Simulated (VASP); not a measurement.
# TaCuN2 (R-3m) in VASP: a series of runs

The runs below take TaCuN2 through single point, with LDA.

Everything below comes from runs of VASP 6.6.1. Logs are shortened: lines on timing, memory, paths and dates and some standing lists are left out, and cuts for length are marked.

## Step 1: The cell of the first run

The structure is trigonal, space group R-3m (No. 166). The conventional cell has a = 3.150 Å, b = 3.150 Å, c = 17.318 Å, α = 90.00°, β = 90.00°, γ = 120.00°. Within 2.8 Å of Ta (site symmetry -3m) lie 6 N at 2.10 Å. Cu (site symmetry -3m) has 2 N at 1.84 Å within 2.4 Å. Within 2.4 Å of N (site symmetry 3m) lie 1 Cu at 1.84 Å and 3 Ta at 2.10 Å.

## Step 2: Single point, LDA (12.40 Å³/atom)

The input, INCAR:

```
SYSTEM = TaCuN2
PREC     = Accurate       ! precision mode
ENCUT    = 820            ! plane-wave cutoff, eV
EDIFF    = 1E-6           ! SCF threshold, eV
ISMEAR   = 0              ! smearing method
SIGMA    = 0.05           ! smearing width, eV
LREAL    = .FALSE.        ! projectors in reciprocal space
LASPH    = .TRUE.         ! aspherical terms in the spheres
NELM     = 120            ! most SCF steps
ALGO     = Normal         ! electronic algorithm
ISIF     = 2              ! what is computed and relaxed
LWAVE    = .FALSE.        ! write WAVECAR
LCHARG   = .TRUE.         ! write CHGCAR
LELF     = .TRUE.         ! ELF
LVHAR    = .TRUE.       
NBANDS   = 29             ! bands
GGA_COMPAT= .FALSE.
```

The input, KPOINTS:

```
Automatic mesh
0
G
  12 12 12
  0 0 0
```

The input, POSCAR:

```
TaCuN2
1.0
    1.5748068150      0.9092151384      5.7727686712
   -1.5748068150      0.9092151384      5.7727686712
    0.0000000000     -1.8184302773      5.7727686711
Ta Cu N
1 1 2
Direct
    0.5000000000      0.5000000000      0.5000000000
    0.0000000000      0.0000000000      0.0000000000
    0.1059620377      0.1059620377      0.1059620377
    0.8940379623      0.8940379623      0.8940379623
```

Potentials or basis: VASP PAW LDA potentials, release 64 (Ta_sv_GW, Cu_sv_GW, N).

The run is started by

```console
> cat potpaw_LDA.64/Ta_sv_GW/POTCAR potpaw_LDA.64/Cu_sv_GW/POTCAR potpaw_LDA.64/N/POTCAR > POTCAR
> mpirun -np 1 vasp_std > vasp.out
```

OUTCAR:

```text
SYSTEM = TaCuN2
   PREC = Accurate
   ENCUT = 820
   EDIFF = 1E-6
   ISMEAR = 0
   LREAL = .FALSE.
   LASPH = .TRUE.
   NELM = 120
   ISIF = 2

 ion  position               nearest neighbor table
   1  0.500  0.500  0.500-   3 2.10   3 2.10   4 2.10   4 2.10   3 2.10   4 2.10
   2  0.000  0.000  0.000-   3 1.84   4 1.84
   3  0.106  0.106  0.106-   2 1.84   1 2.10   1 2.10   1 2.10
   4  0.894  0.894  0.894-   2 1.84   1 2.10   1 2.10   1 2.10

  LATTYP: Found a trigonal (rhomboedric) cell.
 ALAT       =     6.0524000862
 COS(alpha) =     0.8645966812

  Lattice vectors:

 A1 = (   1.5748068150,   0.9092151384,   5.7727686712)
 A2 = (  -1.5748068150,   0.9092151384,   5.7727686712)
 A3 = (   0.0000000000,  -1.8184302773,   5.7727686711)

Analysis of symmetry for initial positions (statically):
=====================================================================
 Subroutine PRICEL returns:
 Original cell was already a primitive cell.

 Routine SETGRP: Setting up the symmetry group for a
 trigonal (rhombohedral) supercell.

 Subroutine GETGRP returns: Found 12 space group operations
 (whereof 12 operations were pure point group operations)
 out of a pool of 12 trial point group operations.

The static configuration has the point symmetry D_3d.

Analysis of symmetry for dynamics (positions and initial velocities):
=====================================================================
 Subroutine PRICEL returns:
 Original cell was already a primitive cell.

 Routine SETGRP: Setting up the symmetry group for a
 trigonal (rhombohedral) supercell.

 Subroutine GETGRP returns: Found 12 space group operations
 (whereof 12 operations were pure point group operations)
 out of a pool of 12 trial point group operations.

The dynamic configuration has the point symmetry D_3d.

 Subroutine INISYM returns: Found 12 space group operations
 (whereof 12 operations are pure point group operations),
 and found     1 'primitive' translations

----------------------------------------------------------------------------------------

                                     Primitive cell

  volume of cell :      49.5940

  direct lattice vectors                    reciprocal lattice vectors
     1.574806815  0.909215138  5.772768671     0.317499261  0.183308284  0.057742368
    -1.574806815  0.909215138  5.772768671    -0.317499261  0.183308284  0.057742368
     0.000000000 -1.818430277  5.772768671     0.000000000 -0.366616568  0.057742368

  length of vectors
     6.052400086  6.052400086  6.052400086     0.371135944  0.371135944  0.371135944

  position of ions in fractional coordinates (direct lattice)
     0.500000000  0.500000000  0.500000000
     0.000000000  0.000000000  0.000000000
     0.105962038  0.105962038  0.105962038
     0.894037962  0.894037962  0.894037962

  ion indices of the primitive-cell ions
   primitive index   ion index
                 1           1
                 2           2
                 3           3
                 4           4

----------------------------------------------------------------------------------------

 KPOINTS: Automatic mesh

Automatic generation of k-mesh.
 Grid dimensions read from file:
 generate k-points for:   12   12   12

 Generating k-lattice:

  Cartesian coordinates                     Fractional coordinates (reciprocal lattice)
     0.026458272  0.015275690  0.004811864     0.083333333  0.000000000  0.000000000
    -0.026458272  0.015275690  0.004811864     0.000000000  0.083333333  0.000000000
     0.000000000 -0.030551381  0.004811864     0.000000000  0.000000000  0.083333333

  Length of vectors
     0.030927995  0.030927995  0.030927995

  Shift w.r.t. Gamma in fractional coordinates (k-lattice)
     0.000000000  0.000000000  0.000000000

 Subroutine IBZKPT returns following result:
 ===========================================

 Found    189 irreducible k-points:

 Following reciprocal coordinates:
            Coordinates               Weight
  0.000000  0.000000  0.000000      1.000000
  0.083333  0.000000  0.000000      6.000000
  0.166667 -0.000000  0.000000      6.000000
  0.250000 -0.000000  0.000000      6.000000
  0.333333 -0.000000  0.000000      6.000000
  0.416667 -0.000000  0.000000      6.000000
[... 16 lines left out ...]
  0.500000  0.166667  0.000000     12.000000
 -0.416667  0.166667 -0.000000     12.000000
 [... further k-points ...]
   k-points           NKPTS =    189   k-points in BZ     NKDIM =    189   number of bands    NBANDS=     29
   number of dos      NEDOS =    301   number of ions     NIONS =      4
   total plane-waves  NPLWV = 216000
   dimension x,y,z NGX =    60 NGY =   60 NGZ =   60
   dimension x,y,z NGXF=   120 NGYF=  120 NGZF=  120
   ions per type =               1   1   2
   NGX,Y,Z   is equivalent  to a cutoff of  16.48, 16.48, 16.48 a.u.
   NGXF,Y,Z  is equivalent  to a cutoff of  32.96, 32.96, 32.96 a.u.
 SYSTEM =  TaCuN2
   PREC   = accura    normal or accurate (medium, high low for compatibility)
   ISTART =      0    job   : 0-new  1-cont  2-samecut
   ICHARG =      2    charge: 1-file 2-atom 10-const
   ISPIN  =      1    spin polarized calculation?
   LNONCOLLINEAR =      F non collinear calculations
   LSORBIT =      F    spin-orbit coupling
   LASPH  =      T    aspherical Exc in radial PAW
   ENCUT  =  820.0 eV  60.27 Ry    7.76 a.u.  14.13 14.13 14.13*2*pi/ulx,y,z
   NELM   =    120;   NELMIN=  2; NELMDL= -5     # of ELM steps
   EDIFF  = 0.1E-05   stopping-criterion for ELM
   LREAL  =      F    real-space projection
   EDIFFG = 0.1E-04   stopping-criterion for IOM
   NSW    =      0    number of steps for IOM
   IBRION =     -1    ionic relax: 0-MD 1-quasi-New 2-CG
   NFREE  =      0    steps in history (QN), initial steepest desc. (CG)
   ISIF   =      2    stress and relaxation
   ISYM   =      2    0-nonsym 1-usesym 2-fastsym
   POTIM  = 0.5000    time-step for ionic-motion
   TEBEG  =    0.0;   TEEND  =   0.0 temperature during run
   PSTRESS=    0.0 pullay stress
   NELECT =      42.0000    total number of electrons
   NUPDOWN=      -1.0000    fix difference up-down
   EMIN   =  10.00;   EMAX   =-10.00  energy-range for DOS
   EFERMI =   0.00;   METHOD = LEGACY
   ISMEAR =     0;   SIGMA  =   0.05  broadening in eV -4-tet -1-fermi 0-gaus
   EFERMI_NEDOS =   21; number of points for ismear=-14 and -15
   IALGO  =     38    algorithm
   IMIX   =      4    mixing-type and parameters
     AMIX     =   0.40;   BMIX     =  1.00
     AMIX_MAG =   1.60;   BMIX_MAG =  1.00
  volume/ion in A,a.u.               =      12.40        83.67
  Fermi-wavevector in a.u.,A,eV,Ry     =   1.548869  2.926939 32.640330  2.398997
  Thomas-Fermi vector in A             =   2.653758
   LORBIT       =      0    0 simple, 1 ext, 2 COOP (PROOUT), +10 PAW based schemes
   GGA     = CA    functional components
   LHFCALC =     F    Hartree Fock is set to
   AEXX    =    0.0000 exact exchange contribution
   IVDW    =     0    specifies the selected vdW correction
   LEPSILON=     F    determine dielectric tensor
   LRPA    =     F    only Hartree local field effects (RPA)
 non-spin polarized calculation
 Gauss-broadening in eV      SIGMA  =   0.05
  energy-cutoff  :      820.00
  volume of cell :       49.59
 maximum number of plane-waves:      2676
 NGX is ok and might be reduce to    60

 number of electron      42.0000002 magnetization

 Free energy of the ion-electron system (eV)
  ---------------------------------------------------
  ext. energy  EPLUGINS =         0.00000000
  ---------------------------------------------------
  free energy    TOTEN  =       -40.86149159 eV

  energy without entropy =      -40.86149159  energy(sigma->0) =      -40.86149159

 E-fermi :   6.8652     XC(G=0): -12.2397

 val. band max:        6.6737608716   @ k =   0.5000   0.5000   0.5000
 cond. band min:       7.0718902678   @ k =   0.5000  -0.0000   0.0000
 fundamental gap:      0.3981293962
 Fermi energy:         6.8652111381

 k-point     1 :       0.0000    0.0000    0.0000
  band No.  band energies     occupation
      1    -104.2414      2.00000
      2     -62.4436      2.00000
      3     -62.0971      2.00000
      4     -62.0971      2.00000
      5     -61.8468      2.00000
      6     -28.6020      2.00000
[... 21 lines left out ...]
     28      14.5257      0.00000
     29      16.2685      0.00000

 k-point     2 :       0.0833    0.0000    0.0000
  band No.  band energies     occupation
      1    -104.2414      2.00000
      2     -62.4436      2.00000
      3     -62.0975      2.00000
      4     -62.0972      2.00000
      5     -61.8446      2.00000
      6     -28.5946      2.00000
[... 21 lines left out ...]
     28      15.2437      0.00000
     29      16.2874      0.00000

 k-point     3 :       0.1667   -0.0000    0.0000
  band No.  band energies     occupation
      1    -104.2413      2.00000
      2     -62.4436      2.00000
      3     -62.0984      2.00000
      4     -62.0975      2.00000
      5     -61.8386      2.00000
      6     -28.5745      2.00000
[... 21 lines left out ...]
     28      16.0990      0.00000
     29      16.4276      0.00000

 k-point     4 :       0.2500   -0.0000    0.0000
  band No.  band energies     occupation
      1    -104.2412      2.00000
      2     -62.4435      2.00000
      3     -62.0998      2.00000
      4     -62.0978      2.00000
      5     -61.8303      2.00000
      6     -28.6143      2.00000
[... 21 lines left out ...]
     28      15.7778      0.00000
     29      16.8327      0.00000

 k-point     5 :       0.3333   -0.0000    0.0000
  band No.  band energies     occupation
      1    -104.2411      2.00000
      2     -62.4433      2.00000
      3     -62.1011      2.00000
      4     -62.0981      2.00000
      5     -61.8220      2.00000
      6     -28.7638      2.00000
[... 21 lines left out ...]
     28      14.5962      0.00000
     29      17.0918      0.00000
[... 510 lines left out ...]
     28      16.2270      0.00000
     29      16.5500      0.00000

 k-point    22 :       0.4167    0.1667    0.0000
  band No.  band energies     occupation
      1    -104.2411      2.00000
      2     -62.4434      2.00000
      3     -62.1013      2.00000
      4     -62.0988      2.00000
      5     -61.8189      2.00000
      6     -28.7606      2.00000
[... 21 lines left out ...]
     28      15.5373      0.00000
     29      16.2865      0.00000

 k-point    23 :       0.5000    0.1667    0.0000
  band No.  band energies     occupation
      1    -104.2411      2.00000
      2     -62.4433      2.00000
      3     -62.1020      2.00000
      4     -62.0993      2.00000
      5     -61.8137      2.00000
      6     -28.8320      2.00000
[... 21 lines left out ...]
     28      15.3185      0.00000
     29      16.2043      0.00000

 k-point    24 :      -0.4167    0.1667   -0.0000
  band No.  band energies     occupation
      1    -104.2411      2.00000
      2     -62.4433      2.00000
      3     -62.1022      2.00000
      4     -62.0995      2.00000
      5     -61.8117      2.00000
      6     -28.8576      2.00000
[... 21 lines left out ...]
     28      15.1245      0.00000
     29      16.2387      0.00000

 [... further k-points ...]
[... 5 lines left out ...]
  --------------------------------------------------------------------------------------
  -------------------------------------------------------------------------------------
  Total       -2.4518341     -2.4518341     -2.3809538      0.0000000     -0.0000000     -0.0000000
  in kB      -79.2085975    -79.2085975    -76.9187465      0.0000000     -0.0000000     -0.0000000
  external PRESSURE =     -78.4453138 kB  Pullay stress =       0.0000000 kB

 VOLUME and BASIS-vectors are now :
 -----------------------------------------------------------------------------
  energy-cutoff  :      820.00
  volume of cell :       49.59
      direct lattice vectors                 reciprocal lattice vectors
     1.574806815  0.909215138  5.772768671     0.317499261  0.183308284  0.057742368
    -1.574806815  0.909215138  5.772768671    -0.317499261  0.183308284  0.057742368
     0.000000000 -1.818430277  5.772768671     0.000000000 -0.366616568  0.057742368

 POSITION                                       TOTAL-FORCE (eV/Angst)
 -----------------------------------------------------------------------------------
      0.00000     -0.00000      8.65915         0.000000      0.000000     -0.000000
      0.00000      0.00000      0.00000         0.000000     -0.000000     -0.000000
      0.00000     -0.00000      1.83508         0.000000      0.000000     -0.008508
      0.00000     -0.00000     15.48322         0.000000     -0.000000      0.008508
 -----------------------------------------------------------------------------------
    total drift:                                0.000000      0.000000      0.000000

  FREE ENERGIE OF THE ION-ELECTRON SYSTEM (eV)
  ---------------------------------------------------
  free  energy   TOTEN  =       -40.8614915869 eV

  energy  without entropy=      -40.8614915868  energy(sigma->0) =      -40.86149159
```

Wall time 31 min (1 thread of Intel Xeon Platinum 8259CL at 2.50GHz (Skylake/Cascade Lake), shared host); peak memory 0.89 GiB.

Results:

- Free energy: -40.8615 eV
- Pressure: -7.8 GPa
- Largest force: 0.009 eV/Å
- Band gap on the k mesh: 0.40 eV (least direct gap 0.83 eV)

Forces in eV/Å, atoms in the order of the input:
```
Ta   0.000  0.000  0.000
Cu   0.000  0.000  0.000
N    0.000  0.000 -0.009
N    0.000  0.000  0.009
```

Caveat: the cell stands under tension; spin-orbit coupling is left out, which moves the levels of the heavy elements.

## Step 3: Single point, LDA (12.16 Å³/atom)

This run uses another cell than the first one, of 12.16 Å³/atom.

The input, INCAR:

```
ALGO     = Normal         # electronic algorithm
EDIFF    = 1E-6           # SCF threshold, eV
ENCUT    = 820            # plane-wave cutoff, eV
GGA_COMPAT= False        
ISIF     = 2              # what is computed and relaxed
ISMEAR   = 0              # smearing method
LASPH    = True           # aspherical terms in the spheres
LCHARG   = False          # write CHGCAR
LREAL    = False          # projectors in reciprocal space
LWAVE    = False          # write WAVECAR
NBANDS   = 29             # bands
NELM     = 120            # most SCF steps
PREC     = Accurate       # precision mode
SIGMA    = 0.05           # smearing width, eV
```

The input, KPOINTS:

```
k-points
0
Gamma
  12 12 12
```

The input, POSCAR:

```
TaCuN2
1.0
    1.5627176773      0.9022354716      5.7496910388
   -1.5627176773      0.9022354716      5.7496910388
    0.0000000000     -1.8044709435      5.7496910387
Ta Cu N
1 1 2
Direct
    0.5000000000      0.5000000000      0.5000000000
    0.0000000000      0.0000000000      0.0000000000
    0.1056388804      0.1056388804      0.1056388804
    0.8943611196      0.8943611196      0.8943611196
```

Potentials or basis: VASP PAW LDA potentials, release 64 (Ta_sv_GW, Cu_sv_GW, N).

The run is started by

```console
> cat potpaw_LDA.64/Ta_sv_GW/POTCAR potpaw_LDA.64/Cu_sv_GW/POTCAR potpaw_LDA.64/N/POTCAR > POTCAR
> mpirun -np 1 vasp_std > vasp.out
```

Run time: 26 min. Hardware: 1 thread of Intel Xeon Platinum 8488C (Sapphire Rapids), shared host; peak memory 0.83 GiB.

It converged, with:

```yaml
Free_energy: -40.8942 eV
Pressure: -3.8 GPa
Largest_force: 0.010 eV/Å
Band_gap_on_the_k_mesh: 0.36 eV (least direct gap 0.79 eV)
```

Forces on the atoms (eV/Å):
```
Ta   0.000  0.000  0.000
Cu   0.000  0.000  0.000
N    0.000  0.000 -0.010
N    0.000  0.000  0.010
```

Stress tensor (GPa, compression positive):
```
-3.90  0.00  0.00
 0.00 -3.90  0.00
 0.00  0.00 -3.66
```

Levels at points of the mesh, in eV from the valence-band top:
```tsv
k point	band 19	band 20	band 21	band 22	band 23	band 24
(0.00, 0.00, 0.00)	-1.93	-1.08	-1.08	1.17	1.17	1.52
(0.50, 0.00, 0.00)	-1.06	-0.63	-0.44	0.36	3.13	3.38
(0.50, 0.50, 0.00)	-1.70	-1.60	-0.99	1.16	3.26	3.27
(0.50, 0.50, 0.50)	-2.09	0.00	0.00	1.10	1.10	2.88
```

Caveat: the cell stands under tension; spin-orbit coupling is left out, which moves the levels of the heavy elements. A k mesh can miss the band edges.
